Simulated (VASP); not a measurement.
# GaBiO2 (P3m1) in VASP: single point with PBE

Aim: the single point of GaBiO2 with PBE.

Program: VASP 6.6.1. These are calculated values, not measurements. Logs are shortened: lines on timing, memory, paths and dates and some standing lists are left out, and cuts for length are marked.

### Step 1. The cell of the first run

It takes space group P3m1 (No. 156, trigonal). The conventional cell has a = 3.375 Å, b = 3.375 Å, c = 6.744 Å, α = 90.00°, β = 90.00°, γ = 120.00°. Ga (site symmetry 3m) has 4 O at 1.86 to 2.01 Å within 2.5 Å. Bi (site symmetry 3m) has 4 O at 2.49 to 2.85 Å and 6 Bi at 3.38 Å within 3.4 Å. Within 2.7 Å of O (site symmetry 3m) lie 3 Ga at 2.01 Å. Within 2.5 Å of O (site symmetry 3m) lie 1 Ga at 1.86 Å and 3 Bi at 2.49 Å.

The cell was generated, and may not be a known phase.

### Step 2. Single point, PBE

File INCAR:

```
SYSTEM = GaBiO2
ALGO = Normal ; EDIFF = 1E-6
ENCUT = 600 ; GGA = PE
GGA_COMPAT = .False. ; ISIF = 2
ISMEAR = 0 ; LASPH = .True.
LCHARG = .True. ; LELF = .True.
LREAL = .False. ; LVHAR = .True.
LWAVE = .False. ; NBANDS = 28
NELM = 120 ; PREC = Accurate
SIGMA = 0.15
```

File KPOINTS:

```
k-points
0
Gamma
  4 4 3
  0 0 0
```

File POSCAR:

```
GaBiO2
1.0
    3.3751468543      0.0000000027      0.0000000000
   -1.6875734295      2.9229629160      0.0000000000
    0.0000000000      0.0000000000      6.7437634441
Ga Bi O
1 1 2
Direct
    0.0000000000      0.0000000000      0.9864358731
    0.6666666667      0.3333333333      0.4804657835
    0.6666666667      0.3333333333      0.0584461511
    0.0000000000      0.0000000000      0.7106531823
```

Potentials or basis: VASP PAW PBE potentials, release 64 (Ga_d, Bi_d, O).

Launch:

```sh
$ cat potpaw_PBE.64/Ga_d/POTCAR potpaw_PBE.64/Bi_d/POTCAR potpaw_PBE.64/O/POTCAR > POTCAR
$ mpirun -np 1 vasp_std > vasp.out
```

OUTCAR:

```text
SYSTEM = GaBiO2
   EDIFF = 1E-6
   ENCUT = 600
   GGA = PE
   ISIF = 2
   ISMEAR = 0
   LASPH = .True.
   LREAL = .False.
   NELM = 120
   PREC = Accurate

 ion  position               nearest neighbor table
   1  0.000  0.000  0.986-   4 1.86   3 2.01   3 2.01   3 2.01
   2  0.667  0.333  0.480-   4 2.49   4 2.49   4 2.49   3 2.85
   3  0.667  0.333  0.058-   1 2.01   1 2.01   1 2.01   2 2.85
   4  0.000  0.000  0.711-   1 1.86   2 2.49   2 2.49   2 2.49

  LATTYP: Found a hexagonal cell.
 ALAT       =     3.3751468543
 C/A-ratio  =     1.9980651910

  Lattice vectors:

 A1 = (   3.3751468543,   0.0000000027,   0.0000000000)
 A2 = (  -1.6875734295,   2.9229629160,   0.0000000000)
 A3 = (   0.0000000000,   0.0000000000,   6.7437634441)

Analysis of symmetry for initial positions (statically):
=====================================================================
 Subroutine PRICEL returns:
 Original cell was already a primitive cell.

 Routine SETGRP: Setting up the symmetry group for a
 hexagonal supercell.

 Subroutine GETGRP returns: Found  6 space group operations
 (whereof  6 operations were pure point group operations)
 out of a pool of 24 trial point group operations.

The static configuration has the point symmetry C_3v.

Analysis of symmetry for dynamics (positions and initial velocities):
=====================================================================
 Subroutine PRICEL returns:
 Original cell was already a primitive cell.

 Routine SETGRP: Setting up the symmetry group for a
 hexagonal supercell.

 Subroutine GETGRP returns: Found  6 space group operations
 (whereof  6 operations were pure point group operations)
 out of a pool of 24 trial point group operations.

The dynamic configuration has the point symmetry C_3v.

 Subroutine INISYM returns: Found  6 space group operations
 (whereof  6 operations are pure point group operations),
 and found     1 'primitive' translations

----------------------------------------------------------------------------------------

                                     Primitive cell

  volume of cell :      66.5301

  direct lattice vectors                    reciprocal lattice vectors
     3.375146854  0.000000003  0.000000000     0.296283404  0.171059303  0.000000000
    -1.687573429  2.922962916  0.000000000    -0.000000000  0.342118606  0.000000000
     0.000000000  0.000000000  6.743763444     0.000000000  0.000000000  0.148285154

  length of vectors
     3.375146854  3.375146854  6.743763444     0.342118606  0.342118606  0.148285154

  position of ions in fractional coordinates (direct lattice)
     0.000000000  0.000000000  0.986435873
     0.666666667  0.333333333  0.480465784
     0.666666667  0.333333333  0.058446151
     0.000000000  0.000000000  0.710653182

  ion indices of the primitive-cell ions
   primitive index   ion index
                 1           1
                 2           2
                 3           3
                 4           4

----------------------------------------------------------------------------------------

 KPOINTS: k-points

Automatic generation of k-mesh.
 Grid dimensions read from file:
 generate k-points for:    4    4    3

 Generating k-lattice:

  Cartesian coordinates                     Fractional coordinates (reciprocal lattice)
     0.074070851  0.042764826  0.000000000     0.250000000  0.000000000  0.000000000
    -0.000000000  0.085529652  0.000000000     0.000000000  0.250000000  0.000000000
     0.000000000  0.000000000  0.049428385     0.000000000  0.000000000  0.333333333

  Length of vectors
     0.085529652  0.085529652  0.049428385

  Shift w.r.t. Gamma in fractional coordinates (k-lattice)
     0.000000000  0.000000000  0.000000000

 Subroutine IBZKPT returns following result:
 ===========================================

 Found      9 irreducible k-points:

 Following reciprocal coordinates:
            Coordinates               Weight
  0.000000  0.000000  0.000000      1.000000
  0.250000  0.000000  0.000000      6.000000
  0.500000  0.000000  0.000000      3.000000
  0.250000  0.250000  0.000000      6.000000
  0.000000  0.000000  0.333333      2.000000
  0.250000  0.000000  0.333333      6.000000
  0.000000  0.250000  0.333333      6.000000
  0.500000  0.000000  0.333333      6.000000
  0.250000  0.250000  0.333333     12.000000
   k-points           NKPTS =      9   k-points in BZ     NKDIM =      9   number of bands    NBANDS=     28
   number of dos      NEDOS =    301   number of ions     NIONS =      4
   total plane-waves  NPLWV =  42336
   dimension x,y,z NGX =    28 NGY =   28 NGZ =   54
   dimension x,y,z NGXF=    56 NGYF=   56 NGZF=  108
   ions per type =               1   1   2
   NGX,Y,Z   is equivalent  to a cutoff of  13.79, 13.79, 13.31 a.u.
   NGXF,Y,Z  is equivalent  to a cutoff of  27.58, 27.58, 26.62 a.u.
 SYSTEM =  GaBiO2
   PREC   = accura    normal or accurate (medium, high low for compatibility)
   ISTART =      0    job   : 0-new  1-cont  2-samecut
   ICHARG =      2    charge: 1-file 2-atom 10-const
   ISPIN  =      1    spin polarized calculation?
   LNONCOLLINEAR =      F non collinear calculations
   LSORBIT =      F    spin-orbit coupling
   LASPH  =      T    aspherical Exc in radial PAW
   ENCUT  =  600.0 eV  44.10 Ry    6.64 a.u.   6.74  6.74 13.47*2*pi/ulx,y,z
   NELM   =    120;   NELMIN=  2; NELMDL= -5     # of ELM steps
   EDIFF  = 0.1E-05   stopping-criterion for ELM
   LREAL  =      F    real-space projection
   EDIFFG = 0.1E-04   stopping-criterion for IOM
   NSW    =      0    number of steps for IOM
   IBRION =     -1    ionic relax: 0-MD 1-quasi-New 2-CG
   NFREE  =      0    steps in history (QN), initial steepest desc. (CG)
   ISIF   =      2    stress and relaxation
   ISYM   =      2    0-nonsym 1-usesym 2-fastsym
   POTIM  = 0.5000    time-step for ionic-motion
   TEBEG  =    0.0;   TEEND  =   0.0 temperature during run
   PSTRESS=    0.0 pullay stress
   NELECT =      40.0000    total number of electrons
   NUPDOWN=      -1.0000    fix difference up-down
   EMIN   =  10.00;   EMAX   =-10.00  energy-range for DOS
   EFERMI =   0.00;   METHOD = LEGACY
   ISMEAR =     0;   SIGMA  =   0.15  broadening in eV -4-tet -1-fermi 0-gaus
   EFERMI_NEDOS =   21; number of points for ismear=-14 and -15
   IALGO  =     38    algorithm
   IMIX   =      4    mixing-type and parameters
     AMIX     =   0.40;   BMIX     =  1.00
     AMIX_MAG =   1.60;   BMIX_MAG =  1.00
  volume/ion in A,a.u.               =      16.63       112.24
  Fermi-wavevector in a.u.,A,eV,Ry     =   1.381726  2.611084 25.975806  1.909168
  Thomas-Fermi vector in A             =   2.506484
   LORBIT       =      0    0 simple, 1 ext, 2 COOP (PROOUT), +10 PAW based schemes
   GGA     = PE    functional components
   LHFCALC =     F    Hartree Fock is set to
   AEXX    =    0.0000 exact exchange contribution
   IVDW    =     0    specifies the selected vdW correction
   LEPSILON=     F    determine dielectric tensor
   LRPA    =     F    only Hartree local field effects (RPA)
 non-spin polarized calculation
 Gauss-broadening in eV      SIGMA  =   0.15
  energy-cutoff  :      600.00
  volume of cell :       66.53
 maximum number of plane-waves:      2246
 NGX is ok and might be reduce to    28
   NGX = 13   NGY = 13   NGZ = 27

 number of electron      40.0000000 magnetization

 Free energy of the ion-electron system (eV)
  ---------------------------------------------------
  ext. energy  EPLUGINS =         0.00000000
  ---------------------------------------------------
  free energy    TOTEN  =       -20.82417559 eV

  energy without entropy =      -20.80323311  energy(sigma->0) =      -20.81370435

 E-fermi :   6.5321     XC(G=0): -10.4406

 val. band max:        6.4849958018   @ k =   0.0000   0.2500   0.3333
 cond. band min:       6.5874828053   @ k =   0.0000   0.2500   0.3333
 fundamental gap:      0.1024870035
 Fermi energy:         6.5321024094

 k-point     1 :       0.0000    0.0000    0.0000
  band No.  band energies     occupation
      1     -17.1896      2.00000
      2     -17.1065      2.00000
      3     -17.1065      2.00000
      4     -17.0235      2.00000
      5     -17.0235      2.00000
      6     -13.7572      2.00000
[... 20 lines left out ...]
     27      14.2767      0.00000
     28      16.2365      0.00000

 k-point     2 :       0.2500    0.0000    0.0000
  band No.  band energies     occupation
      1     -17.1729      2.00000
      2     -17.0991      2.00000
      3     -17.0821      2.00000
      4     -17.0371      2.00000
      5     -17.0057      2.00000
      6     -13.5329      2.00000
[... 20 lines left out ...]
     27      15.2304      0.00000
     28      15.4986      0.00000

 k-point     3 :       0.5000    0.0000    0.0000
  band No.  band energies     occupation
      1     -17.2142      2.00000
      2     -17.1554      2.00000
      3     -17.0489      2.00000
      4     -17.0177      2.00000
      5     -16.9045      2.00000
      6     -13.3157      2.00000
[... 20 lines left out ...]
     27      15.2588      0.00000
     28      16.0860      0.00000

 k-point     4 :       0.2500    0.2500    0.0000
  band No.  band energies     occupation
      1     -17.1493      2.00000
      2     -17.0892      2.00000
      3     -17.0855      2.00000
      4     -17.0676      2.00000
      5     -16.9524      2.00000
      6     -13.3189      2.00000
[... 20 lines left out ...]
     27      14.4115      0.00000
     28      17.1311      0.00000

 k-point     5 :       0.0000    0.0000    0.3333
  band No.  band energies     occupation
      1     -17.1888      2.00000
      2     -17.1065      2.00000
      3     -17.1065      2.00000
      4     -17.0235      2.00000
      5     -17.0235      2.00000
      6     -13.7371      2.00000
[... 20 lines left out ...]
     27      15.9656      0.00000
     28      16.3999      0.00000

 k-point     6 :       0.2500    0.0000    0.3333
  band No.  band energies     occupation
      1     -17.1728      2.00000
      2     -17.0988      2.00000
      3     -17.0819      2.00000
      4     -17.0371      2.00000
      5     -17.0057      2.00000
      6     -13.5237      2.00000
[... 20 lines left out ...]
     27      15.2409      0.00000
     28      16.4843      0.00000

 k-point     7 :       0.0000    0.2500    0.3333
  band No.  band energies     occupation
      1     -17.1725      2.00000
      2     -17.0992      2.00000
      3     -17.0818      2.00000
      4     -17.0371      2.00000
      5     -17.0057      2.00000
      6     -13.5230      2.00000
[... 20 lines left out ...]
     27      15.3030      0.00000
     28      16.0410      0.00000

 k-point     8 :       0.5000    0.0000    0.3333
  band No.  band energies     occupation
      1     -17.2143      2.00000
      2     -17.1555      2.00000
      3     -17.0489      2.00000
      4     -17.0172      2.00000
      5     -16.9045      2.00000
      6     -13.3157      2.00000
[... 20 lines left out ...]
     27      14.7020      0.00000
     28      16.1112      0.00000

 k-point     9 :       0.2500    0.2500    0.3333
  band No.  band energies     occupation
      1     -17.1496      2.00000
      2     -17.0891      2.00000
      3     -17.0851      2.00000
      4     -17.0676      2.00000
      5     -16.9522      2.00000
      6     -13.3182      2.00000
[... 20 lines left out ...]
     27      14.4685      0.00000
     28      16.2251      0.00000

------------------------ aborting loop because EDIFF is reached ----------------------------------------

  FORCE on cell =-STRESS in cart. coord.  units (eV):
  Direction    XX          YY          ZZ          XY          YZ          ZX
  --------------------------------------------------------------------------------------
  -------------------------------------------------------------------------------------
  Total        0.0650541      0.0650541      0.2157782     -0.0000000      0.0000000     -0.0000000
  in kB        1.5666308      1.5666308      5.1963674     -0.0000000      0.0000000     -0.0000000
  external PRESSURE =       2.7765430 kB  Pullay stress =       0.0000000 kB

 VOLUME and BASIS-vectors are now :
 -----------------------------------------------------------------------------
  energy-cutoff  :      600.00
  volume of cell :       66.53
      direct lattice vectors                 reciprocal lattice vectors
     3.375146854  0.000000003  0.000000000     0.296283404  0.171059303  0.000000000
    -1.687573429  2.922962916  0.000000000    -0.000000000  0.342118606  0.000000000
     0.000000000  0.000000000  6.743763444     0.000000000  0.000000000  0.148285154

 POSITION                                       TOTAL-FORCE (eV/Angst)
 -----------------------------------------------------------------------------------
      0.00000      0.00000      6.65229         0.000000      0.000000     -0.013020
      1.68757      0.97432      3.24015        -0.000000     -0.000000      0.023904
      1.68757      0.97432      0.39415        -0.000000      0.000000      0.056917
      0.00000      0.00000      4.79248         0.000000     -0.000000     -0.067801
 -----------------------------------------------------------------------------------
    total drift:                               -0.000000      0.000000     -0.000469

  FREE ENERGIE OF THE ION-ELECTRON SYSTEM (eV)
  ---------------------------------------------------
  free  energy   TOTEN  =       -20.8241755852 eV

  energy  without entropy=      -20.8032331059  energy(sigma->0) =      -20.81370435
```

Run time: 27 s. Hardware: 1 thread of Intel Xeon 8481C, shared host; peak memory 0.2 GiB.

What came out:

```yaml
Free_energy: -20.8242 eV
Pressure: 0.3 GPa
Largest_force: 0.068 eV/Å
Band_gap_on_the_k_mesh: 0.10 eV
```

Forces in eV/Å, atoms in the order of the input:
```
Ga   0.000  0.000 -0.013
Bi   0.000  0.000  0.024
O    0.000  0.000  0.057
O    0.000  0.000 -0.068
```

Caveat: the k points lie up to 0.54 Å⁻¹ apart; spin-orbit coupling is left out, which moves the levels of the heavy elements. A k mesh can miss the band edges.
